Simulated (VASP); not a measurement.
# OsPd in VASP: further runs, part 2 of 2

VASP 6.6.1.

**3. Relaxation of cell and atoms, LDA**

This run uses another cell than the first one, of 27.03 Å³/atom.

Contents of INCAR:

```
PREC = Accurate ; ENCUT = 600
EDIFF = 1E-7 ; ISMEAR = -1
SIGMA = 0.1334 ; LREAL = F
LASPH = T ; NELM = 120
ALGO = Normal ; ISIF = 3
LWAVE = F ; LCHARG = F
GGA = CA ; IBRION = 2
NSW = 60 ; EDIFFG = -0.01
ISYM = 0 ; GGA_COMPAT = F
NELMIN = 4
```

Contents of KPOINTS:

```
Automatic mesh
0
Gamma
  5 5 5
  0.5 0.5 0.5
```

Contents of POSCAR:

```
OsPd
1.0
    3.7813360000      0.0000000000      0.0000000000
   -0.0356370000      3.7811650000      0.0000000000
   -0.0356370000     -0.0359780000      3.7809950000
Os Pd
1 1
Direct
    0.0000000000      0.0000000000      0.0000000000
    0.5000000000      0.5000000000      0.5000000000
```

Potentials or basis: VASP PAW LDA potentials, release 64 (Os, Pd).

Launch:

```console
> cat potpaw_LDA.64/Os/POTCAR potpaw_LDA.64/Pd/POTCAR > POTCAR
> mpirun -np 1 vasp_std > vasp.out
```

OUTCAR:

```text
PREC = Accurate
   ENCUT = 600
   EDIFF = 1E-7
   ISMEAR = -1
   LREAL = F
   LASPH = T
   NELM = 120
   ISIF = 3
   GGA = CA
   IBRION = 2
   NSW = 60
   EDIFFG = -0.01
   ISYM = 0
   NELMIN = 4

 ion  position               nearest neighbor table
   1  0.000  0.000  0.000-   2 3.24   2 3.24   2 3.29   2 3.29   2 3.29   2 3.29   2 3.29   2 3.29

   2  0.500  0.500  0.500-   1 3.24   1 3.24   1 3.29   1 3.29   1 3.29   1 3.29   1 3.29   1 3.29

IMPORTANT INFORMATION: All symmetrisations will be switched off!
NOSYMM: (Re-)initialisation of all symmetry stuff for point group C_1.

----------------------------------------------------------------------------------------

                                     Primitive cell

  volume of cell :      54.0601

  direct lattice vectors                    reciprocal lattice vectors
     3.781336000  0.000000000  0.000000000     0.264456795  0.002492472  0.002516301
    -0.035637000  3.781165000  0.000000000     0.000000000  0.264468755  0.002516548
    -0.035637000 -0.035978000  3.780995000     0.000000000  0.000000000  0.264480646

  length of vectors
     3.781336000  3.781332933  3.781334103     0.264480511  0.264480728  0.264480646

  position of ions in fractional coordinates (direct lattice)
     0.000000000  0.000000000  0.000000000
     0.500000000  0.500000000  0.500000000

  ion indices of the primitive-cell ions
   primitive index   ion index
                 1           1
                 2           2

----------------------------------------------------------------------------------------

 KPOINTS: Automatic mesh

Automatic generation of k-mesh.
 Grid dimensions read from file:
 generate k-points for:    5    5    5

 Generating k-lattice:

  Cartesian coordinates                     Fractional coordinates (reciprocal lattice)
     0.052891359  0.000498494  0.000503260     0.200000000  0.000000000  0.000000000
     0.000000000  0.052893751  0.000503310     0.000000000  0.200000000 -0.000000000
     0.000000000  0.000000000  0.052896129     0.000000000  0.000000000  0.200000000

  Length of vectors
     0.052896102  0.052896146  0.052896129

  Shift w.r.t. Gamma in fractional coordinates (k-lattice)
     0.500000000  0.500000000  0.500000000

 Subroutine IBZKPT returns following result:
 ===========================================

 Found     63 irreducible k-points:

 Following reciprocal coordinates:
            Coordinates               Weight
  0.100000  0.100000  0.100000      2.000000
  0.300000  0.100000  0.100000      2.000000
  0.100000  0.300000  0.100000      2.000000
  0.100000  0.100000  0.300000      2.000000
  0.500000  0.100000  0.100000      2.000000
  0.100000  0.500000  0.100000      2.000000
[... 16 lines left out ...]
 -0.300000  0.300000  0.100000      2.000000
  0.300000 -0.100000 -0.300000      2.000000
 [... further k-points ...]
   k-points           NKPTS =     63   k-points in BZ     NKDIM =     63   number of bands    NBANDS=     13
   number of dos      NEDOS =    301   number of ions     NIONS =      2
   total plane-waves  NPLWV =  27000
   dimension x,y,z NGX =    30 NGY =   30 NGZ =   30
   dimension x,y,z NGXF=    60 NGYF=   60 NGZF=   60
   ions per type =               1   1
   NGX,Y,Z   is equivalent  to a cutoff of  13.19, 13.19, 13.19 a.u.
   NGXF,Y,Z  is equivalent  to a cutoff of  26.38, 26.38, 26.38 a.u.
 SYSTEM =  unknown system
   PREC   = accura    normal or accurate (medium, high low for compatibility)
   ISTART =      0    job   : 0-new  1-cont  2-samecut
   ICHARG =      2    charge: 1-file 2-atom 10-const
   ISPIN  =      1    spin polarized calculation?
   LNONCOLLINEAR =      F non collinear calculations
   LSORBIT =      F    spin-orbit coupling
   LASPH  =      T    aspherical Exc in radial PAW
   ENCUT  =  600.0 eV  44.10 Ry    6.64 a.u.   7.55  7.55  7.55*2*pi/ulx,y,z
   NELM   =    120;   NELMIN=  4; NELMDL= -5     # of ELM steps
   EDIFF  = 0.1E-06   stopping-criterion for ELM
   LREAL  =      F    real-space projection
   EDIFFG = -.1E-01   stopping-criterion for IOM
   NSW    =     60    number of steps for IOM
   IBRION =      2    ionic relax: 0-MD 1-quasi-New 2-CG
   NFREE  =      1    steps in history (QN), initial steepest desc. (CG)
   ISIF   =      3    stress and relaxation
   ISYM   =      0    0-nonsym 1-usesym 2-fastsym
   POTIM  = 0.5000    time-step for ionic-motion
   TEBEG  =    0.0;   TEEND  =   0.0 temperature during run
   PSTRESS=    0.0 pullay stress
   NELECT =      18.0000    total number of electrons
   NUPDOWN=      -1.0000    fix difference up-down
   EMIN   =  10.00;   EMAX   =-10.00  energy-range for DOS
   EFERMI =   0.00;   METHOD = LEGACY
   ISMEAR =    -1;   SIGMA  =   0.13  broadening in eV -4-tet -1-fermi 0-gaus
   EFERMI_NEDOS =   21; number of points for ismear=-14 and -15
   IALGO  =     38    algorithm
   IMIX   =      4    mixing-type and parameters
     AMIX     =   0.40;   BMIX     =  1.00
     AMIX_MAG =   1.60;   BMIX_MAG =  1.00
  volume/ion in A,a.u.               =      27.03       182.41
  Fermi-wavevector in a.u.,A,eV,Ry     =   1.134680  2.144234 17.517478  1.287498
  Thomas-Fermi vector in A             =   2.271384
   LORBIT       =      0    0 simple, 1 ext, 2 COOP (PROOUT), +10 PAW based schemes
   GGA     = CA    functional components
   LHFCALC =     F    Hartree Fock is set to
   AEXX    =    0.0000 exact exchange contribution
   IVDW    =     0    specifies the selected vdW correction
   LEPSILON=     F    determine dielectric tensor
   LRPA    =     F    only Hartree local field effects (RPA)
 conjugate gradient relaxation of ions
 non-spin polarized calculation
  energy-cutoff  :      600.00
  volume of cell :       54.06
 maximum number of plane-waves:      1832
   NGX = 15   NGY = 15   NGZ = 15

--------------------------------------- Ionic step        1  -------------------------------------------

 number of electron      17.9999994 magnetization

 Free energy of the ion-electron system (eV)
  ---------------------------------------------------
  ext. energy  EPLUGINS =         0.00000000
  ---------------------------------------------------
  free energy    TOTEN  =       -11.89404373 eV

  energy without entropy =      -11.51446789  energy(sigma->0) =      -11.70425581

 E-fermi :   2.1721     XC(G=0): -10.4532

 val. band max:        2.1432626632   @ k =   0.5000   0.3000   0.3000
 cond. band min:       2.1769635435   @ k =  -0.3000   0.3000   0.3000
 fundamental gap:      0.0337008803
 Fermi energy:         2.1721331937

 k-point     1 :       0.1000    0.1000    0.1000
  band No.  band energies     occupation
      1      -2.4020      2.00000
      2      -0.1188      2.00000
      3      -0.1188      2.00000
      4       0.6037      1.99998
      5       0.6037      1.99998
      6       0.7559      1.99995
      7       1.7908      1.89153
      8       1.7908      1.89153
      9       2.1210      1.18923
     10       2.4616      0.20499
     11       2.4616      0.20499
     12       7.3425      0.00000
[... 851 lines left out ...]
 k-point    24 :       0.3000   -0.1000   -0.3000
  band No.  band energies     occupation
      1       3.3977      2.00000
      2       4.3852      2.00000
      3       5.2925      2.00000
      4       5.9451      2.00000
      5       6.0314      2.00000
      6       6.5892      2.00000
      7       8.7932      1.99990
      8       9.1835      1.99823
      9       9.7166      1.90798
     10      10.4016      0.21763
     11      11.4527      0.00009
     12      16.1421      0.00000
     13      18.8518      0.00000

 [... further k-points ...]

[... ionic steps 4 to 9 ...]

--------------------------------------- Ionic step       10  -------------------------------------------

 number of electron      18.0000002 magnetization

------------------------ aborting loop because EDIFF is reached ----------------------------------------

  FORCE on cell =-STRESS in cart. coord.  units (eV):
  Direction    XX          YY          ZZ          XY          YZ          ZX
  --------------------------------------------------------------------------------------
  -------------------------------------------------------------------------------------
  Total       -0.2049383     -0.2022520     -0.1993671      0.1482864      0.1511327      0.1497054
  in kB      -11.5927391    -11.4407799    -11.2775898      8.3881132      8.5491175      8.4683814
  external PRESSURE =     -11.4370363 kB  Pullay stress =       0.0000000 kB
[... 57 lines left out ...]
  energy  without entropy=      -17.6443526385  energy(sigma->0) =      -17.71356224

--------------------------------------- Ionic step       12  -------------------------------------------

 number of electron      18.0000002 magnetization

 Free energy of the ion-electron system (eV)
  ---------------------------------------------------
  ext. energy  EPLUGINS =         0.00000000
  ---------------------------------------------------
  free energy    TOTEN  =       -17.78415539 eV

  energy without entropy =      -17.64506067  energy(sigma->0) =      -17.71460803

 E-fermi :   9.9060     XC(G=0): -13.9842

 val. band max:        9.8635739990   @ k =   0.5000   0.3000  -0.3000
 cond. band min:      10.0391308804   @ k =   0.3000  -0.3000   0.3000
 fundamental gap:      0.1755568814
 Fermi energy:         9.9060293860

 k-point     1 :       0.1000    0.1000    0.1000
  band No.  band energies     occupation
      1       1.2437      2.00000
      2       3.7243      2.00000
      3       3.7243      2.00000
      4       6.0931      2.00000
      5       6.0932      2.00000
      6       6.7762      2.00000
      7       9.1057      1.99505
      8       9.1058      1.99505
      9       9.7059      1.63524
     10      11.0214      0.00047
     11      11.0214      0.00047
     12      18.8278      0.00000
[... 398 lines left out ...]
  FREE ENERGIE OF THE ION-ELECTRON SYSTEM (eV)
  ---------------------------------------------------
  free  energy   TOTEN  =       -17.7841553949 eV

  energy  without entropy=      -17.6450606739  energy(sigma->0) =      -17.71460803

 reached required accuracy - stopping structural energy minimisation
```

OSZICAR:

```text
N       E                     dE             d eps       ncg     rms          rms(c)
DAV:   1     0.929601554228E+02    0.92960E+02   -0.89905E+03  1678   0.137E+03
[... 140 lines left out ...]
DAV:   1    -0.177888949603E+02   -0.61231E-02   -0.19107E-01  1803   0.417E+00    0.472E-01
DAV:   2    -0.177855385041E+02    0.33565E-02   -0.10771E-02  1818   0.164E+00    0.347E-01
DAV:   3    -0.177845385751E+02    0.99993E-03   -0.37424E-03  2088   0.105E+00    0.125E-01
DAV:   4    -0.177841658513E+02    0.37272E-03   -0.88551E-04  1973   0.410E-01    0.382E-02
DAV:   5    -0.177841560945E+02    0.97568E-05   -0.95899E-05  1686   0.960E-02    0.141E-02
DAV:   6    -0.177841552723E+02    0.82223E-06   -0.31900E-06  2415   0.238E-02    0.107E-02
DAV:   7    -0.177841554000E+02   -0.12768E-06   -0.54940E-07  1713   0.722E-03    0.167E-03
DAV:   8    -0.177841553949E+02    0.51141E-08   -0.32236E-08   909   0.243E-03
  12 F= -.17784155E+02 E0= -.17714608E+02  d E =-.119376E-02
```

CONTCAR:

```text
OsPd
   1.00000000000000
     3.0447036293798200    0.0144426841844802    0.0145807693252556
    -0.0142526317772328    3.0446836136928392    0.0145820189545618
    -0.0142526283909795   -0.0143889774082662    3.0446860985700708
  Os              Pd
     1     1
Direct
     0.9999999981106101    0.0000000003012139    0.9999999997498902
     0.5000000018893900    0.4999999996987860    0.5000000002501098

  0.00000000E+00  0.00000000E+00  0.00000000E+00
  0.00000000E+00  0.00000000E+00  0.00000000E+00
```

Wall time 5.1 min (1 thread of Intel Xeon 8481C, shared host); peak memory 0.22 GiB.

Results:

| Quantity | Value |
| --- | --- |
| Free energy | -17.7842 eV |
| Relaxed volume | 14.11 Å³/atom |
| Relaxed cell | a = 3.045 Å, b = 3.045 Å, c = 3.045 Å, α = 90.00°, β = 90.00°, γ = 90.00° |
| Space group after relaxing (to 0.1 Å) | Pm-3m (No. 221) |
| Energy gained by relaxing | 2945.1 meV/atom |
| Ionic steps | 12 |
| Pressure after relaxing | -0.1 GPa |
| Band gap on the k mesh | zero (bands 9 and 10 overlap by 1.67 eV) |

The path:
| step | energy change (eV) | largest force (eV/Å) | pressure (GPa) | volume (Å³) |
| --- | --- | --- | --- | --- |
| 1 | 0.0000 | 0.0000 | -35.13 | 54.06 |
| 2 | -0.6751 | 0.0000 | 276.07 | 19.69 |
| 3 | -2.7521 | 0.0000 | -43.25 | 42.92 |
| 4 | -4.6485 | 0.0000 | -40.31 | 35.85 |
| 5 | -5.8226 | 0.0000 | 16.30 | 26.97 |
| 6 | -5.8693 | 0.0000 | -6.93 | 28.89 |
| 7 | -5.8837 | 0.0000 | -0.54 | 28.28 |
| 8 | -5.8792 | 0.0000 | 4.15 | 27.87 |
| 9 | -5.8509 | 0.0000 | -10.25 | 29.25 |
| 10 | -5.8889 | 0.0000 | -1.14 | 28.32 |
| 11 | -5.8887 | 0.0000 | 1.09 | 28.12 |
| 12 | -5.8901 | 0.0000 | -0.08 | 28.23 |

Final structure:
```
CELL_PARAMETERS angstrom
3.04470 0.01444 0.01458
-0.01425 3.04468 0.01458
-0.01425 -0.01439 3.04469
ATOMIC_POSITIONS crystal
Os 0.00000 0.00000 0.00000
Pd 0.50000 0.50000 0.50000
```

Caveat: the volume moved by over 15 % at a fixed basis, so the end points are rough; spin-orbit coupling is left out, which moves the levels of the heavy elements.

The gap in the log of VASP goes by the Fermi energy; the results here count the filled bands.